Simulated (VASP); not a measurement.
# SiS2 (P-3m1) in VASP: a series of runs

The runs below take SiS2 through single point, with PBE.

Program: VASP 6.6.1. These are calculated values, not measurements. Logs are shortened: lines on timing, memory, paths and dates and some standing lists are left out, and cuts for length are marked.

## 1. The cell of the first run

The structure is trigonal, space group P-3m1 (No. 164). Conventional cell: a = 3.168 Å, b = 3.168 Å, c = 5.689 Å, α = 90.00°, β = 90.00°, γ = 120.00°. Within 2.9 Å of Si (site symmetry -3m) lie 6 S at 2.23 Å. Within 2.9 Å of S (site symmetry 3m) lie 3 Si at 2.23 Å.

## 2. Single point, PBE (volume changed by -10%)

INCAR

```
PREC = Accurate
ENCUT = 500
EDIFF = 1E-6
ISMEAR = 0
SIGMA = 0.01
LREAL = F
LASPH = T
NELM = 120
ALGO = Normal
ISIF = 2
LWAVE = F
LCHARG = F
GGA = PE
NBANDS = 15
GGA_COMPAT = F
```

KPOINTS

```
regular mesh
0
Gamma
  6 6 2
```

POSCAR

```
SiS2
1.0
    3.1679036365      0.0000000000      0.0000000000
   -1.5839518182      2.7434850259      0.0000000000
    0.0000000000      0.0000000000      5.6891820632
Si S
1 2
Direct
    0.0000000000      0.0000000000      0.0000000000
    0.3333333333      0.6666666667      0.2228893838
    0.6666666667      0.3333333333      0.7771106162
```

Potentials or basis: VASP PAW PBE potentials, release 64 (Si, S).

The run is started by

```
> cat potpaw_PBE.64/Si/POTCAR potpaw_PBE.64/S/POTCAR > POTCAR
> mpirun -np 1 vasp_std > vasp.out
```

OUTCAR:

```text
PREC = Accurate
   ENCUT = 500
   EDIFF = 1E-6
   ISMEAR = 0
   LREAL = F
   LASPH = T
   NELM = 120
   ISIF = 2
   GGA = PE

 ion  position               nearest neighbor table
   1  0.000  0.000  0.000-   2 2.23   3 2.23   2 2.23   3 2.23   3 2.23   2 2.23
   2  0.333  0.667  0.223-   1 2.23   1 2.23   1 2.23
   3  0.667  0.333  0.777-   1 2.23   1 2.23   1 2.23

  LATTYP: Found a hexagonal cell.
 ALAT       =     3.1679036365
 C/A-ratio  =     1.7958822982

  Lattice vectors:

 A1 = (   3.1679036365,   0.0000000000,   0.0000000000)
 A2 = (  -1.5839518182,   2.7434850259,   0.0000000000)
 A3 = (   0.0000000000,   0.0000000000,   5.6891820632)

Analysis of symmetry for initial positions (statically):
=====================================================================
 Subroutine PRICEL returns:
 Original cell was already a primitive cell.

 Routine SETGRP: Setting up the symmetry group for a
 hexagonal supercell.

 Subroutine GETGRP returns: Found 12 space group operations
 (whereof 12 operations were pure point group operations)
 out of a pool of 24 trial point group operations.

The static configuration has the point symmetry D_3d.

Analysis of symmetry for dynamics (positions and initial velocities):
=====================================================================
 Subroutine PRICEL returns:
 Original cell was already a primitive cell.

 Routine SETGRP: Setting up the symmetry group for a
 hexagonal supercell.

 Subroutine GETGRP returns: Found 12 space group operations
 (whereof 12 operations were pure point group operations)
 out of a pool of 24 trial point group operations.

The dynamic configuration has the point symmetry D_3d.

 Subroutine INISYM returns: Found 12 space group operations
 (whereof 12 operations are pure point group operations),
 and found     1 'primitive' translations

----------------------------------------------------------------------------------------

                                     Primitive cell

  volume of cell :      49.4452

  direct lattice vectors                    reciprocal lattice vectors
     3.167903637  0.000000000  0.000000000     0.315666168  0.182249947  0.000000000
    -1.583951818  2.743485026  0.000000000     0.000000000  0.364499894  0.000000000
     0.000000000  0.000000000  5.689182063     0.000000000  0.000000000  0.175772192

  length of vectors
     3.167903637  3.167903636  5.689182063     0.364499894  0.364499894  0.175772192

  position of ions in fractional coordinates (direct lattice)
     0.000000000  0.000000000  0.000000000
     0.333333333  0.666666667  0.222889384
     0.666666667  0.333333333  0.777110616

  ion indices of the primitive-cell ions
   primitive index   ion index
                 1           1
                 2           2
                 3           3

----------------------------------------------------------------------------------------

 KPOINTS: regular mesh

Automatic generation of k-mesh.
 Grid dimensions read from file:
 generate k-points for:    6    6    2

 Generating k-lattice:

  Cartesian coordinates                     Fractional coordinates (reciprocal lattice)
     0.052611028  0.030374991  0.000000000     0.166666667 -0.000000000  0.000000000
     0.000000000  0.060749982  0.000000000     0.000000000  0.166666667  0.000000000
     0.000000000  0.000000000  0.087886096     0.000000000  0.000000000  0.500000000

  Length of vectors
     0.060749982  0.060749982  0.087886096

  Shift w.r.t. Gamma in fractional coordinates (k-lattice)
     0.000000000  0.000000000  0.000000000

 Subroutine IBZKPT returns following result:
 ===========================================

 Found     14 irreducible k-points:

 Following reciprocal coordinates:
            Coordinates               Weight
  0.000000  0.000000  0.000000      1.000000
  0.166667  0.000000  0.000000      6.000000
  0.333333  0.000000  0.000000      6.000000
  0.500000  0.000000  0.000000      3.000000
  0.166667  0.166667  0.000000      6.000000
  0.333333  0.166667  0.000000     12.000000
  0.333333  0.333333  0.000000      2.000000
  0.000000  0.000000  0.500000      1.000000
  0.166667  0.000000  0.500000      6.000000
  0.333333  0.000000  0.500000      6.000000
  0.500000  0.000000  0.500000      3.000000
  0.166667  0.166667  0.500000      6.000000
  0.333333  0.166667  0.500000     12.000000
  0.333333  0.333333  0.500000      2.000000
   k-points           NKPTS =     14   k-points in BZ     NKDIM =     14   number of bands    NBANDS=     15
   number of dos      NEDOS =    301   number of ions     NIONS =      3
   total plane-waves  NPLWV =  24192
   dimension x,y,z NGX =    24 NGY =   24 NGZ =   42
   dimension x,y,z NGXF=    48 NGYF=   48 NGZF=   84
   ions per type =               1   2
   NGX,Y,Z   is equivalent  to a cutoff of  12.59, 12.59, 12.27 a.u.
   NGXF,Y,Z  is equivalent  to a cutoff of  25.19, 25.19, 24.55 a.u.
 SYSTEM =  unknown system
   PREC   = accura    normal or accurate (medium, high low for compatibility)
   ISTART =      0    job   : 0-new  1-cont  2-samecut
   ICHARG =      2    charge: 1-file 2-atom 10-const
   ISPIN  =      1    spin polarized calculation?
   LNONCOLLINEAR =      F non collinear calculations
   LSORBIT =      F    spin-orbit coupling
   LASPH  =      T    aspherical Exc in radial PAW
   ENCUT  =  500.0 eV  36.75 Ry    6.06 a.u.   5.78  5.78 10.37*2*pi/ulx,y,z
   NELM   =    120;   NELMIN=  2; NELMDL= -5     # of ELM steps
   EDIFF  = 0.1E-05   stopping-criterion for ELM
   LREAL  =      F    real-space projection
   EDIFFG = 0.1E-04   stopping-criterion for IOM
   NSW    =      0    number of steps for IOM
   IBRION =     -1    ionic relax: 0-MD 1-quasi-New 2-CG
   NFREE  =      0    steps in history (QN), initial steepest desc. (CG)
   ISIF   =      2    stress and relaxation
   ISYM   =      2    0-nonsym 1-usesym 2-fastsym
   POTIM  = 0.5000    time-step for ionic-motion
   TEBEG  =    0.0;   TEEND  =   0.0 temperature during run
   PSTRESS=    0.0 pullay stress
   NELECT =      16.0000    total number of electrons
   NUPDOWN=      -1.0000    fix difference up-down
   EMIN   =  10.00;   EMAX   =-10.00  energy-range for DOS
   EFERMI =   0.00;   METHOD = LEGACY
   ISMEAR =     0;   SIGMA  =   0.01  broadening in eV -4-tet -1-fermi 0-gaus
   EFERMI_NEDOS =   21; number of points for ismear=-14 and -15
   IALGO  =     38    algorithm
   IMIX   =      4    mixing-type and parameters
     AMIX     =   0.40;   BMIX     =  1.00
     AMIX_MAG =   1.60;   BMIX_MAG =  1.00
  volume/ion in A,a.u.               =      16.48       111.22
  Fermi-wavevector in a.u.,A,eV,Ry     =   1.123932  2.123923 17.187194  1.263223
  Thomas-Fermi vector in A             =   2.260601
   LORBIT       =      0    0 simple, 1 ext, 2 COOP (PROOUT), +10 PAW based schemes
   GGA     = PE    functional components
   LHFCALC =     F    Hartree Fock is set to
   AEXX    =    0.0000 exact exchange contribution
   IVDW    =     0    specifies the selected vdW correction
   LEPSILON=     F    determine dielectric tensor
   LRPA    =     F    only Hartree local field effects (RPA)
 non-spin polarized calculation
 Gauss-broadening in eV      SIGMA  =   0.01
  energy-cutoff  :      500.00
  volume of cell :       49.45
 maximum number of plane-waves:      1275
 NGX is ok and might be reduce to    24
   NGX = 11   NGY = 11   NGZ = 21

 number of electron      16.0000001 magnetization

 Free energy of the ion-electron system (eV)
  ---------------------------------------------------
  ext. energy  EPLUGINS =         0.00000000
  ---------------------------------------------------
  free energy    TOTEN  =       -14.98021929 eV

  energy without entropy =      -14.98021929  energy(sigma->0) =      -14.98021929

 E-fermi :   6.2991     XC(G=0): -10.2141

 val. band max:        6.2551788551   @ k =   0.1667   0.0000   0.0000
 cond. band min:       7.6366195949   @ k =   0.5000   0.0000   0.0000
 fundamental gap:      1.3814407398
 Fermi energy:         6.2990962308

 k-point     1 :       0.0000    0.0000    0.0000
  band No.  band energies     occupation
      1     -10.1557      2.00000
      2      -6.8877      2.00000
      3      -0.2687      2.00000
      4       5.6205      2.00000
      5       5.6205      2.00000
      6       5.8490      2.00000
      7       5.8490      2.00000
      8       6.0966      2.00000
      9      11.1534      0.00000
     10      11.1781      0.00000
     11      11.8230      0.00000
     12      11.8230      0.00000
     13      13.3777      0.00000
     14      14.5745      0.00000
     15      14.5745      0.00000

 k-point     2 :       0.1667    0.0000    0.0000
  band No.  band energies     occupation
      1      -9.6943      2.00000
      2      -6.5606      2.00000
      3       0.0652      2.00000
      4       2.7120      2.00000
      5       4.3285      2.00000
      6       4.5129      2.00000
      7       6.0645      2.00000
      8       6.2552      2.00000
      9      10.2379      0.00000
     10      12.5077      0.00000
     11      12.6063      0.00000
     12      13.3012      0.00000
     13      13.7066      0.00000
     14      14.7411      0.00000
     15      15.5548      0.00000
[... 185 lines left out ...]
      3      -1.8212      2.00000
      4       0.0552      2.00000
      5       1.5150      2.00000
      6       2.9539      2.00000
      7       4.8276      2.00000
      8       5.4430      2.00000
      9       9.6756      0.00000
     10      11.7111      0.00000
     11      12.4954      0.00000
     12      13.2166      0.00000
     13      13.8957      0.00000
     14      15.7269      0.00000
     15      17.0191      0.00000

 k-point    14 :       0.3333    0.3333    0.5000
  band No.  band energies     occupation
      1      -6.0133      2.00000
      2      -6.0133      2.00000
      3      -2.4775      2.00000
      4       0.5926      2.00000
      5       0.5926      2.00000
      6       1.1616      2.00000
      7       5.3680      2.00000
      8       5.3680      2.00000
      9      10.3544      0.00000
     10      12.2180      0.00000
     11      12.2180      0.00000
     12      13.6544      0.00000
     13      15.8889      0.00000
     14      16.0740      0.00000
     15      16.0740      0.00000

------------------------ aborting loop because EDIFF is reached ----------------------------------------

  FORCE on cell =-STRESS in cart. coord.  units (eV):
  Direction    XX          YY          ZZ          XY          YZ          ZX
  --------------------------------------------------------------------------------------
  -------------------------------------------------------------------------------------
  Total        5.0852193      5.0852193      4.6204742      0.0000000      0.0000000      0.0000000
  in kB      164.7767302    164.7767302    149.7175611      0.0000000      0.0000000      0.0000000
  external PRESSURE =     159.7570071 kB  Pullay stress =       0.0000000 kB

 VOLUME and BASIS-vectors are now :
 -----------------------------------------------------------------------------
  energy-cutoff  :      500.00
  volume of cell :       49.45
      direct lattice vectors                 reciprocal lattice vectors
     3.167903637  0.000000000  0.000000000     0.315666168  0.182249947  0.000000000
    -1.583951818  2.743485026  0.000000000     0.000000000  0.364499894  0.000000000
     0.000000000  0.000000000  5.689182063     0.000000000  0.000000000  0.175772192

 POSITION                                       TOTAL-FORCE (eV/Angst)
 -----------------------------------------------------------------------------------
      0.00000      0.00000      0.00000        -0.000000     -0.000000     -0.000000
     -0.00000      1.82899      1.26806        -0.000000      0.000000      1.431361
      1.58395      0.91450      4.42112         0.000000     -0.000000     -1.431361
 -----------------------------------------------------------------------------------
    total drift:                                0.000000     -0.000000      0.000000

  FREE ENERGIE OF THE ION-ELECTRON SYSTEM (eV)
  ---------------------------------------------------
  free  energy   TOTEN  =       -14.9802192947 eV

  energy  without entropy=      -14.9802192946  energy(sigma->0) =      -14.98021929
```

Run time: 10 s. Hardware: 1 thread of Intel Xeon 8259CL, shared host; peak memory 0.15 GiB.

What came out:

```
Free energy            : -14.9802 eV
Pressure               : 16.0 GPa
Largest force          : 1.431 eV/Å
Band gap on the k mesh : 1.38 eV, indirect (least direct gap 2.06 eV)
```

Forces in eV/Å, atoms in the order of the input:
```
Si   0.000  0.000  0.000
S    0.000  0.000  1.431
S    0.000  0.000 -1.431
```

Caveat: the k points lie up to 0.55 Å⁻¹ apart; this functional lacks dispersion, which binds the layers, so the pressure and a relaxed spacing across them are unreliable; forces of over 1 eV/Å act on the atoms, so gaps and moduli don't describe the material at rest.

## 3. Single point, PBE (volume changed by -5%)

INCAR

```
SYSTEM = SiS2
PREC     = Accurate       ! precision mode
ENCUT    = 500            ! plane-wave cutoff, eV
EDIFF    = 1E-6           ! SCF threshold, eV
ISMEAR   = 0              ! smearing method
SIGMA    = 0.01           ! smearing width, eV
LREAL    = .False.        ! projectors in reciprocal space
LASPH    = .True.         ! aspherical terms in the spheres
NELM     = 120            ! most SCF steps
ALGO     = Normal         ! electronic algorithm
ISIF     = 2              ! what is computed and relaxed
LWAVE    = .False.        ! write WAVECAR
LCHARG   = .True.         ! write CHGCAR
GGA      = PE             ! functional
LELF     = .True.         ! ELF
LVHAR    = .True.       
NBANDS   = 15             ! bands
GGA_COMPAT= .False.
```

KPOINTS

```
regular mesh
0
Gamma
  6 6 2
  0 0 0
```

POSCAR

```
SiS2
1.0
    3.2255144690      0.0000000000      0.0000000000
   -1.6127572345      2.7933774704      0.0000000000
    0.0000000000      0.0000000000      5.7926443376
Si S
1 2
Direct
    0.0000000000      0.0000000000      0.0000000000
    0.3333333333      0.6666666667      0.2228893838
    0.6666666667      0.3333333333      0.7771106162
```

Potentials or basis: VASP PAW PBE potentials, release 64 (Si, S).

The run is started by

```
> cat potpaw_PBE.64/Si/POTCAR potpaw_PBE.64/S/POTCAR > POTCAR
> mpirun -np 1 vasp_std > vasp.out
```

OUTCAR:

```text
SYSTEM = SiS2
   PREC = Accurate
   ENCUT = 500
   EDIFF = 1E-6
   ISMEAR = 0
   LREAL = .False.
   LASPH = .True.
   NELM = 120
   ISIF = 2
   GGA = PE

 ion  position               nearest neighbor table
   1  0.000  0.000  0.000-   2 2.27   3 2.27   2 2.27   3 2.27   3 2.27   2 2.27
   2  0.333  0.667  0.223-   1 2.27   1 2.27   1 2.27
   3  0.667  0.333  0.777-   1 2.27   1 2.27   1 2.27

  LATTYP: Found a hexagonal cell.
 ALAT       =     3.2255144690
 C/A-ratio  =     1.7958822982

  Lattice vectors:
[... 431 lines left out ...]

  FORCE on cell =-STRESS in cart. coord.  units (eV):
  Direction    XX          YY          ZZ          XY          YZ          ZX
  --------------------------------------------------------------------------------------
  -------------------------------------------------------------------------------------
  Total        2.7268592      2.7268592      2.6060979      0.0000000      0.0000000     -0.0000000
  in kB       83.7081617     83.7081617     80.0010758      0.0000000      0.0000000     -0.0000000
  external PRESSURE =      82.4724664 kB  Pullay stress =       0.0000000 kB

 VOLUME and BASIS-vectors are now :
 -----------------------------------------------------------------------------
  energy-cutoff  :      500.00
  volume of cell :       52.19
      direct lattice vectors                 reciprocal lattice vectors
     3.225514469  0.000000000  0.000000000     0.310028062  0.178994785  0.000000000
    -1.612757235  2.793377470  0.000000000     0.000000000  0.357989570  0.000000000
     0.000000000  0.000000000  5.792644338     0.000000000  0.000000000  0.172632729

 POSITION                                       TOTAL-FORCE (eV/Angst)
 -----------------------------------------------------------------------------------
      0.00000      0.00000      0.00000         0.000000      0.000000      0.000000
     -0.00000      1.86225      1.29112        -0.000000      0.000000      0.706274
      1.61276      0.93113      4.50153         0.000000     -0.000000     -0.706274
 -----------------------------------------------------------------------------------
    total drift:                                0.000000     -0.000000      0.000000

  FREE ENERGIE OF THE ION-ELECTRON SYSTEM (eV)
  ---------------------------------------------------
  free  energy   TOTEN  =       -15.1858539697 eV

  energy  without entropy=      -15.1858539697  energy(sigma->0) =      -15.18585397
```

OSZICAR:

```text
N       E                     dE             d eps       ncg     rms          rms(c)
DAV:   1     0.622158667843E+02    0.62216E+02   -0.65575E+03   420   0.873E+02
DAV:   2    -0.116374637151E+02   -0.73853E+02   -0.66806E+02   591   0.164E+02
DAV:   3    -0.154373164151E+02   -0.37999E+01   -0.37683E+01   546   0.392E+01
DAV:   4    -0.154869398231E+02   -0.49623E-01   -0.49607E-01   553   0.527E+00
DAV:   5    -0.154879637570E+02   -0.10239E-02   -0.10238E-02   560   0.752E-01    0.130E+01
DAV:   6    -0.152268743003E+02    0.26109E+00   -0.31132E-01   518   0.314E+00    0.767E+00
DAV:   7    -0.151908648801E+02    0.36009E-01   -0.28611E-01   518   0.303E+00    0.176E+00
DAV:   8    -0.151859961173E+02    0.48688E-02   -0.29479E-02   483   0.110E+00    0.403E-01
DAV:   9    -0.151858076892E+02    0.18843E-03   -0.20512E-03   574   0.283E-01    0.208E-01
DAV:  10    -0.151858499707E+02   -0.42281E-04   -0.22680E-04   553   0.995E-02    0.313E-02
DAV:  11    -0.151858509164E+02   -0.94579E-06   -0.17043E-05   546   0.259E-02    0.198E-02
DAV:  12    -0.151858523238E+02   -0.14073E-05   -0.26314E-06   544   0.105E-02    0.119E-02
DAV:  13    -0.151858538345E+02   -0.15107E-05   -0.17088E-06   488   0.891E-03    0.557E-03
DAV:  14    -0.151858539697E+02   -0.13527E-06   -0.10112E-07   406   0.207E-03
   1 F= -.15185854E+02 E0= -.15185854E+02  d E =-.201927E-31
```

Run time: 13 s. Hardware: 1 thread of Intel Xeon 8259CL, shared host; peak memory 0.15 GiB.

What came out:

- Free energy: -15.1859 eV
- Pressure: 8.2 GPa
- Largest force: 0.706 eV/Å
- Band gap on the k mesh: 1.40 eV, indirect (least direct gap 2.02 eV)

Forces in eV/Å, atoms in the order of the input:
```
Si   0.000  0.000  0.000
S    0.000  0.000  0.706
S    0.000  0.000 -0.706
```

Caveat: the k points lie up to 0.54 Å⁻¹ apart; this functional lacks dispersion, which binds the layers, so the pressure and a relaxed spacing across them are unreliable.

(Part 1 of 2 ends here.)
